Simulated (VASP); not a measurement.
# HoNb3I (Pm-3m) in VASP: notebook

The runs below take HoNb3I through single point, relaxation of cell and atoms, with PBE.

All numbers are computed with VASP 6.6.1; they aren't measurements. Logs are shortened: lines on timing, memory, paths and dates and some standing lists are left out, and cuts for length are marked.

### Step 1. The cell of the first run

The structure is cubic, space group Pm-3m (No. 221). Conventional cell: a = 5.035 Å, b = 5.035 Å, c = 5.035 Å, α = 90.00°, β = 90.00°, γ = 90.00°. Ho (site symmetry m-3m) has 6 Nb at 2.52 Å within 3.3 Å. Nb (site symmetry 4/mmm) has 2 Ho at 2.52 Å within 3.3 Å. I (site symmetry m-3m) has 12 Nb at 3.56 Å and 8 Ho at 4.36 Å within 4.7 Å.

The cell was generated, and may not be a known phase.

### Step 2. Single point, PBE

Input file INCAR:

```
SYSTEM = HoNb3I
ALGO = Normal
EDIFF = 1E-6
ENCUT = 500
GGA = PE
GGA_COMPAT = .FALSE.
ISIF = 2
ISMEAR = 0
LASPH = .TRUE.
LCHARG = .TRUE.
LELF = .TRUE.
LMAXMIX = 6
LREAL = .FALSE.
LVHAR = .TRUE.
LWAVE = .FALSE.
NBANDS = 36
NELM = 200
PREC = Accurate
SIGMA = 0.1
```

Input file KPOINTS:

```
k-points
0
G
  8 8 8
  0 0 0
```

Input file POSCAR:

```
HoNb3I
1.0
    5.0352891052      0.0000000000      0.0000000000
    0.0000000000      5.0352891052      0.0000000000
    0.0000000000      0.0000000000      5.0352891052
Ho Nb I
1 3 1
Direct
    0.0000000000      0.0000000000      0.0000000000
    0.5000000000      0.0000000000      0.0000000000
    0.0000000000      0.5000000000      0.0000000000
    0.0000000000      0.0000000000      0.5000000000
    0.5000000000      0.5000000000      0.5000000000
```

Potentials or basis: VASP PAW PBE potentials, release 64 (Ho_3, Nb_sv, I), 4f in core.

Run with:

```
$ cat potpaw_PBE.64/Ho_3/POTCAR potpaw_PBE.64/Nb_sv/POTCAR potpaw_PBE.64/I/POTCAR > POTCAR
$ mpirun -np 1 vasp_std > vasp.out
```

OUTCAR:

```text
SYSTEM = HoNb3I
   EDIFF = 1E-6
   ENCUT = 500
   GGA = PE
   ISIF = 2
   ISMEAR = 0
   LASPH = .TRUE.
   LREAL = .FALSE.
   NELM = 200
   PREC = Accurate

 ion  position               nearest neighbor table
   1  0.000  0.000  0.000-   2 2.52   3 2.52   4 2.52   4 2.52   3 2.52   2 2.52
   2  0.500  0.000  0.000-   1 2.52   1 2.52
   3  0.000  0.500  0.000-   1 2.52   1 2.52
   4  0.000  0.000  0.500-   1 2.52   1 2.52
   5  0.500  0.500  0.500-

  LATTYP: Found a simple cubic cell.
 ALAT       =     5.0352891052

  Lattice vectors:

 A1 = (   5.0352891052,   0.0000000000,   0.0000000000)
 A2 = (   0.0000000000,   5.0352891052,   0.0000000000)
 A3 = (   0.0000000000,   0.0000000000,   5.0352891052)

Analysis of symmetry for initial positions (statically):
=====================================================================
 Subroutine PRICEL returns:
 Original cell was already a primitive cell.

 Routine SETGRP: Setting up the symmetry group for a
 simple cubic supercell.

 Subroutine GETGRP returns: Found 48 space group operations
 (whereof 48 operations were pure point group operations)
 out of a pool of 48 trial point group operations.

The static configuration has the point symmetry O_h .

Analysis of symmetry for dynamics (positions and initial velocities):
=====================================================================
 Subroutine PRICEL returns:
 Original cell was already a primitive cell.

 Routine SETGRP: Setting up the symmetry group for a
 simple cubic supercell.

 Subroutine GETGRP returns: Found 48 space group operations
 (whereof 48 operations were pure point group operations)
 out of a pool of 48 trial point group operations.

The dynamic configuration has the point symmetry O_h .

 Subroutine INISYM returns: Found 48 space group operations
 (whereof 48 operations are pure point group operations),
 and found     1 'primitive' translations

----------------------------------------------------------------------------------------

                                     Primitive cell

  volume of cell :     127.6654

  direct lattice vectors                    reciprocal lattice vectors
     5.035289105  0.000000000  0.000000000     0.198598329  0.000000000  0.000000000
     0.000000000  5.035289105  0.000000000     0.000000000  0.198598329  0.000000000
     0.000000000  0.000000000  5.035289105     0.000000000  0.000000000  0.198598329

  length of vectors
     5.035289105  5.035289105  5.035289105     0.198598329  0.198598329  0.198598329

  position of ions in fractional coordinates (direct lattice)
     0.000000000  0.000000000  0.000000000
     0.500000000  0.000000000  0.000000000
     0.000000000  0.500000000  0.000000000
     0.000000000  0.000000000  0.500000000
     0.500000000  0.500000000  0.500000000

  ion indices of the primitive-cell ions
   primitive index   ion index
                 1           1
                 2           2
                 3           3
                 4           4
                 5           5

----------------------------------------------------------------------------------------

 KPOINTS: k-points

Automatic generation of k-mesh.
 Grid dimensions read from file:
 generate k-points for:    8    8    8

 Generating k-lattice:

  Cartesian coordinates                     Fractional coordinates (reciprocal lattice)
     0.024824791  0.000000000  0.000000000     0.125000000  0.000000000  0.000000000
     0.000000000  0.024824791  0.000000000     0.000000000  0.125000000  0.000000000
     0.000000000  0.000000000  0.024824791     0.000000000  0.000000000  0.125000000

  Length of vectors
     0.024824791  0.024824791  0.024824791

  Shift w.r.t. Gamma in fractional coordinates (k-lattice)
     0.000000000  0.000000000  0.000000000

 Subroutine IBZKPT returns following result:
 ===========================================

 Found     35 irreducible k-points:

 Following reciprocal coordinates:
            Coordinates               Weight
  0.000000  0.000000  0.000000      1.000000
[... 50 lines left out ...]
     36      11.2458      0.00000

 k-point     2 :       0.1250    0.0000    0.0000
  band No.  band energies     occupation
      1     -48.1296      2.00000
      2     -48.1107      2.00000
      3     -48.1084      2.00000
      4     -24.4915      2.00000
      5     -24.4915      2.00000
      6     -24.4617      2.00000
[... 28 lines left out ...]
     35       9.2048      0.00000
     36      10.3011      0.00000

 k-point     3 :       0.2500    0.0000    0.0000
  band No.  band energies     occupation
      1     -48.1300      2.00000
      2     -48.1160      2.00000
      3     -48.1084      2.00000
      4     -24.4835      2.00000
      5     -24.4835      2.00000
      6     -24.3800      2.00000
[... 28 lines left out ...]
     35       9.2066      0.00000
     36       9.5687      0.00000

 k-point     4 :       0.3750    0.0000    0.0000
  band No.  band energies     occupation
      1     -48.1310      2.00000
      2     -48.1208      2.00000
      3     -48.1084      2.00000
      4     -24.4749      2.00000
      5     -24.4749      2.00000
      6     -24.2930      2.00000
[... 28 lines left out ...]
     35       9.1949      0.00000
     36       9.2068      0.00000

 k-point     5 :       0.5000    0.0000    0.0000
  band No.  band energies     occupation
      1     -48.1316      2.00000
      2     -48.1225      2.00000
      3     -48.1084      2.00000
      4     -24.4713      2.00000
      5     -24.4713      2.00000
      6     -24.2510      2.00000
[... 655 lines left out ...]
 k-point    22 :       0.5000    0.2500    0.1250
  band No.  band energies     occupation
      1     -48.1316      2.00000
      2     -48.1261      2.00000
      3     -48.1153      2.00000
      4     -24.4275      2.00000
      5     -24.3549      2.00000
      6     -24.2771      2.00000
[... 28 lines left out ...]
     35       8.5181      0.00000
     36       8.8800      0.00000

 k-point    23 :       0.3750    0.3750    0.1250
  band No.  band energies     occupation
      1     -48.1312      2.00000
      2     -48.1282      2.00000
      3     -48.1169      2.00000
      4     -24.4220      2.00000
      5     -24.2971      2.00000
      6     -24.2718      2.00000
[... 28 lines left out ...]
     35       8.5203      0.00000
     36       8.6920      0.00000

 k-point    24 :       0.5000    0.3750    0.1250
  band No.  band energies     occupation
      1     -48.1316      2.00000
      2     -48.1298      2.00000
      3     -48.1173      2.00000
      4     -24.4179      2.00000
      5     -24.2883      2.00000
      6     -24.2773      2.00000
[... 28 lines left out ...]
     35       8.6222      0.00000
     36       8.7399      0.00000

 [... further k-points ...]

------------------------ aborting loop because EDIFF is reached ----------------------------------------

  FORCE on cell =-STRESS in cart. coord.  units (eV):
  Direction    XX          YY          ZZ          XY          YZ          ZX
  --------------------------------------------------------------------------------------
  -------------------------------------------------------------------------------------
  Total        0.9722975      0.9722975      0.9722975      0.0000000      0.0000000      0.0000000
  in kB       12.2021539     12.2021539     12.2021539      0.0000000      0.0000000      0.0000000
  external PRESSURE =      12.2021539 kB  Pullay stress =       0.0000000 kB

 VOLUME and BASIS-vectors are now :
 -----------------------------------------------------------------------------
  energy-cutoff  :      500.00
  volume of cell :      127.67
      direct lattice vectors                 reciprocal lattice vectors
     5.035289105  0.000000000  0.000000000     0.198598329  0.000000000  0.000000000
     0.000000000  5.035289105  0.000000000     0.000000000  0.198598329  0.000000000
     0.000000000  0.000000000  5.035289105     0.000000000  0.000000000  0.198598329

 POSITION                                       TOTAL-FORCE (eV/Angst)
 -----------------------------------------------------------------------------------
      0.00000      0.00000      0.00000         0.000000      0.000000      0.000000
      2.51764      0.00000      0.00000         0.000000      0.000000      0.000000
      0.00000      2.51764      0.00000         0.000000      0.000000      0.000000
      0.00000      0.00000      2.51764         0.000000      0.000000      0.000000
      2.51764      2.51764      2.51764         0.000000      0.000000      0.000000
 -----------------------------------------------------------------------------------
    total drift:                                0.000000      0.000000     -0.000000

  FREE ENERGIE OF THE ION-ELECTRON SYSTEM (eV)
  ---------------------------------------------------
  free  energy   TOTEN  =       -26.5389173260 eV

  energy  without entropy=      -26.5128596961  energy(sigma->0) =      -26.52588851
```

It took 5 min on 1 thread of Intel Xeon Platinum 8259CL at 2.50GHz (Skylake/Cascade Lake), shared host; peak memory 0.32 GiB.

What came out:

```yaml
Free_energy: -26.5389 eV
Pressure: 1.2 GPa
Band_gap_on_the_k_mesh: zero (an odd number of electrons rules out a gap without spin polarisation)
```

Levels at points of the mesh, in eV from the Fermi level:
```
           k point  band 26  band 27  band 28  band 29  band 30  band 31
(0.00, 0.00, 0.00)    -1.47    -1.47    -0.77     0.47     0.47     0.47
(0.50, 0.00, 0.00)    -0.76    -0.44    -0.29    -0.29     0.04     0.81
(0.50, 0.50, 0.00)    -0.61    -0.41     0.40     0.64     0.97     0.97
(0.50, 0.50, 0.50)    -0.44     1.03     1.03     1.13     1.29     1.29
```

Caveat: spin-orbit coupling is left out, which moves the levels of the heavy elements; the 4f electrons are frozen in the core, so they carry no moment and show no levels; an odd number of electrons without spin polarisation forces a metal; a magnetic or distorted state may lie lower; the run has no spin polarisation.

### Step 3. Single point, PBE

This run uses another cell than the first one: it holds 10 atoms, not 5.

Input file INCAR:

```
PREC = Accurate
ENCUT = 500
EDIFF = 1E-6
ISMEAR = 0
SIGMA = 0.2
LREAL = False
LASPH = True
NELM = 200
ALGO = Normal
ISIF = 2
LWAVE = False
LCHARG = False
GGA = PE
NBANDS = 66
GGA_COMPAT = False
LMAXMIX = 6
```

Input file KPOINTS:

```
regular mesh
0
Gamma
  4 4 2
```

Input file POSCAR:

```
HoNb3I
1.0
    5.0352891052      0.0000000000      0.0000000000
    0.0000000000      5.0352891052      0.0000000000
    0.0000000000      0.0000000000     10.0705782104
Ho Nb I
2 6 2
Direct
    1.0000000000      0.0000000000      0.0000000000
    1.0000000000      0.0000000000      0.5000000000
    0.5000000000      0.0000000000      0.5000000000
    0.5000000000      0.0000000000      1.0000000000
    0.0000000000      0.5000000000      0.5000000000
    0.0000000000      0.5000000000      0.0000000000
    0.0000000000      0.0000000000      0.2500000000
    0.0000000000      0.0000000000      0.7500000000
    0.5000000000      0.5000000000      0.2500000000
    0.5000000000      0.5000000000      0.7500000000
```

Potentials or basis: VASP PAW PBE potentials, release 64 (Ho_3, Nb_sv, I), 4f in core.

Run with:

```
$ cat potpaw_PBE.64/Ho_3/POTCAR potpaw_PBE.64/Nb_sv/POTCAR potpaw_PBE.64/I/POTCAR > POTCAR
$ mpirun -np 1 vasp_std > vasp.out
```

Wall time 11 min (1 thread of Intel Xeon Platinum 8259CL at 2.50GHz (Skylake/Cascade Lake), shared host); peak memory 0.46 GiB.

The run converged. Its results:

```
Free energy            : -53.1581 eV
Pressure               : 2.4 GPa
Band gap on the k mesh : zero (bands 55 and 56 overlap by 1.03 eV)
```

Levels at points of the mesh, in eV from the Fermi level:
| k point | band 53 | band 54 | band 55 | band 56 | band 57 | band 58 | band 59 | band 60 |
| --- | --- | --- | --- | --- | --- | --- | --- | --- |
| (0.00, 0.00, 0.00) | -0.73 | -0.64 | -0.38 | -0.17 | -0.17 | 0.09 | 0.53 | 0.53 |
| (0.50, 0.00, 0.00) | -0.38 | -0.32 | -0.17 | -0.17 | 0.09 | 0.47 | 0.77 | 0.87 |
| (0.50, 0.50, 0.00) | -0.32 | 0.47 | 0.77 | 1.03 | 1.04 | 1.06 | 1.09 | 1.11 |
| (0.00, 0.00, 0.50) | -0.39 | -0.39 | -0.26 | -0.26 | 0.31 | 0.31 | 0.84 | 0.84 |
| (0.50, 0.00, 0.50) | -0.25 | -0.25 | -0.04 | -0.04 | 0.06 | 0.06 | 0.75 | 0.75 |
| (0.50, 0.50, 0.50) | -0.10 | -0.10 | 0.56 | 0.56 | 1.02 | 1.03 | 1.13 | 1.13 |

Caveat: spin-orbit coupling is left out, which moves the levels of the heavy elements; the 4f electrons are frozen in the core, so they carry no moment and show no levels; the run has no spin polarisation. Spin polarisation is off, so any magnetic state and its effect on volume and gap are missing.

### Step 4. Single point, PBE, collinear spin

This run uses another cell than the first one, of 26.03 Å³/atom.

Input file INCAR:

```
  PREC = Accurate
  ENCUT = 500
  EDIFF = 1E-6
  ISMEAR = 0
  SIGMA = 0.1
  LREAL = False
  LASPH = True
  NELM = 200
  ALGO = Normal
  ISIF = 2
  LWAVE = False
  LCHARG = False
  ISPIN = 2
  MAGMOM = 0 1 1 1 0
  LORBIT = 11
  LMAXMIX = 6
  GGA = PE
  NBANDS = 40
  GGA_COMPAT = False
```

Input file KPOINTS:

```
Automatic mesh
0
Gamma
  4 4 4
```

Input file POSCAR:

```
HoNb3I
1.0
    5.0680661806      0.0000000000      0.0000000000
    0.0000000000      5.0680661806      0.0000000000
    0.0000000000      0.0000000000      5.0680661806
Ho Nb I
1 3 1
Direct
    0.0000000000      0.0000000000      0.0000000000
    0.5000000000      0.0000000000      0.0000000000
    0.0000000000      0.5000000000      0.0000000000
    0.0000000000      0.0000000000      0.5000000000
    0.5000000000      0.5000000000      0.5000000000
```

Run with:

```
$ cat potpaw_PBE.64/Ho_3/POTCAR potpaw_PBE.64/Nb_sv/POTCAR potpaw_PBE.64/I/POTCAR > POTCAR
$ mpirun -np 1 vasp_std > vasp.out
```

It took 4.2 min on 1 thread of Intel Xeon Platinum 8259CL at 2.50GHz (Skylake/Cascade Lake), shared host; peak memory 0.32 GiB.

The run converged. Its results:

```yaml
Free_energy: -26.5535 eV
Pressure: 1.0 GPa
Net_moment: 0.00 μB per cell
Valence_electrons_inside_the_program's_atomic_spheres: Ho 10.25; Nb 10.69; I 4.11
```

Levels at points of the mesh, in eV from the Fermi level:
Spin up:
| k point | band 25 | band 26 | band 27 | band 28 | band 29 | band 30 | band 31 | band 32 |
| --- | --- | --- | --- | --- | --- | --- | --- | --- |
| (0.00, 0.00, 0.00) | -1.93 | -1.25 | -1.25 | -0.62 | 0.56 | 0.56 | 0.56 | 2.13 |
| (0.50, 0.00, 0.00) | -0.92 | -0.67 | -0.34 | -0.12 | -0.12 | 0.13 | 0.88 | 1.43 |
| (0.50, 0.50, 0.00) | -0.51 | -0.45 | -0.28 | 0.48 | 0.80 | 1.02 | 1.02 | 1.05 |
| (0.50, 0.50, 0.50) | -0.30 | -0.30 | 1.09 | 1.09 | 1.22 | 1.42 | 1.42 | 1.42 |
Spin down:
```tsv
k point	band 25	band 26	band 27	band 28	band 29	band 30	band 31	band 32
(0.00, 0.00, 0.00)	-1.93	-1.25	-1.25	-0.62	0.56	0.56	0.56	2.13
(0.50, 0.00, 0.00)	-0.92	-0.67	-0.34	-0.12	-0.12	0.13	0.88	1.43
(0.50, 0.50, 0.00)	-0.51	-0.45	-0.28	0.48	0.80	1.02	1.02	1.05
(0.50, 0.50, 0.50)	-0.30	-0.30	1.09	1.09	1.22	1.42	1.42	1.42
```

Caveat: the magnetic or orbital state may not be the lowest; the moments typed at the start vanished in this run; spin-orbit coupling is left out, which moves the levels of the heavy elements; the 4f electrons are frozen in the core, so they carry no moment and show no levels.

### Step 5. Relaxation of cell and atoms, PBE

This run uses another cell than the first one, of 26.03 Å³/atom.

Input file INCAR:

```
PREC = Accurate
ENCUT = 500
EDIFF = 1E-7
ISMEAR = 0
SIGMA = 0.1
LREAL = False
LASPH = True
NELM = 200
ALGO = Normal
ISIF = 3
LWAVE = False
LCHARG = False
GGA = PE
IBRION = 2
NSW = 100
EDIFFG = -0.01
GGA_COMPAT = False
NELMIN = 4
LMAXMIX = 6
```

Input file KPOINTS:

```
regular mesh
0
Gamma
  8 8 8
```

POSCAR is that of step 4.

Run with:

```
$ cat potpaw_PBE.64/Ho_3/POTCAR potpaw_PBE.64/Nb_sv/POTCAR potpaw_PBE.64/I/POTCAR > POTCAR
$ mpirun -np 1 vasp_std > vasp.out
```

Run time: 8.7 min. Hardware: 1 thread of Intel Xeon Platinum 8259CL at 2.50GHz (Skylake/Cascade Lake), shared host; peak memory 0.33 GiB.

Results (log left out):

```
Free energy                           : -26.5488 eV
Relaxed volume                        : 25.99 Å³/atom
Relaxed cell                          : a = 5.065 Å, b = 5.065 Å, c = 5.065 Å, α = 90.00°, β = 90.00°, γ = 90.00°
Space group after relaxing (to 0.1 Å) : Pm-3m (No. 221)
Energy gained by relaxing             : 0.0 meV/atom
Ionic steps                           : 2
Pressure after relaxing               : 0.0 GPa
Band gap on the k mesh                : zero (an odd number of electrons rules out a gap without spin polarisation)
```

Final structure:
```
Ho Nb I
1.0
     5.06528    0.00000    0.00000
     0.00000    5.06528    0.00000
     0.00000    0.00000    5.06528
Ho Nb I
1 3 1
Direct
  0.00000 0.00000 0.00000
  0.50000 0.00000 0.00000
  0.00000 0.50000 0.00000
  0.00000 0.00000 0.50000
  0.50000 0.50000 0.50000
```

Levels at points of the mesh, in eV from the Fermi level:
| k point | band 23 | band 24 | band 25 | band 26 | band 27 | band 28 | band 29 | band 30 | band 31 | band 32 |
| --- | --- | --- | --- | --- | --- | --- | --- | --- | --- | --- |
| (0.00, 0.00, 0.00) | -3.10 | -2.11 | -2.11 | -1.42 | -1.42 | -0.77 | 0.47 | 0.47 | 0.47 | 2.08 |
| (0.50, 0.00, 0.00) | -1.36 | -1.36 | -0.98 | -0.73 | -0.43 | -0.28 | -0.28 | 0.06 | 0.80 | 1.35 |
| (0.50, 0.50, 0.00) | -0.74 | -0.74 | -0.67 | -0.59 | -0.40 | 0.39 | 0.64 | 0.93 | 0.93 | 0.97 |
| (0.50, 0.50, 0.50) | -0.52 | -0.42 | -0.42 | -0.42 | 1.01 | 1.01 | 1.05 | 1.24 | 1.24 | 1.24 |

Caveat: spin-orbit coupling is left out, which moves the levels of the heavy elements; the 4f electrons are frozen in the core, so they carry no moment and show no levels; an odd number of electrons without spin polarisation forces a metal; a magnetic or distorted state may lie lower; the run has no spin polarisation.

### Step 6. Overview

| task | spin | cell | k mesh | smearing | gap on the mesh (eV) | pressure (GPa) |
| --- | --- | --- | --- | --- | --- | --- |
| single point | off | a = 5.035 Å, 5 atoms, atomic positions A | 8 × 8 × 8 | gaussian 0.1 eV | none | 1.2 |
| single point | off | a = 5.035, b = 5.035, c = 10.071 Å, 10 atoms, atomic positions B | 4 × 4 × 2 | gaussian 0.2 eV | none | 2.4 |
| single point | collinear | a = 5.068 Å, 5 atoms, atomic positions A | 4 × 4 × 4 | gaussian 0.1 eV | none | 1.0 |
| relaxation of cell and atoms | off | relaxed from a = 5.068 Å, 5 atoms, atomic positions A | 8 × 8 × 8 | gaussian 0.1 eV | none | 0.0 |

Alike in all rows: level PBE; potentials or basis VASP PAW PBE potentials, release 64 (Ho_3, Nb_sv, I), 4f in core; cutoff (eV) 500.

Caveats: spin-orbit coupling is left out, which moves the levels of the heavy elements; the 4f electrons are frozen in the core, so they carry no moment and show no levels; an odd number of electrons without spin polarisation forces a metal (at least some runs); a magnetic or distorted state may lie lower (at least some runs); the magnetic or orbital state may not be the lowest (at least some runs); the moments typed at the start vanished in this run (at least some runs).

Total energies depend on the potentials used, so only differences within one code and one set of settings carry meaning.
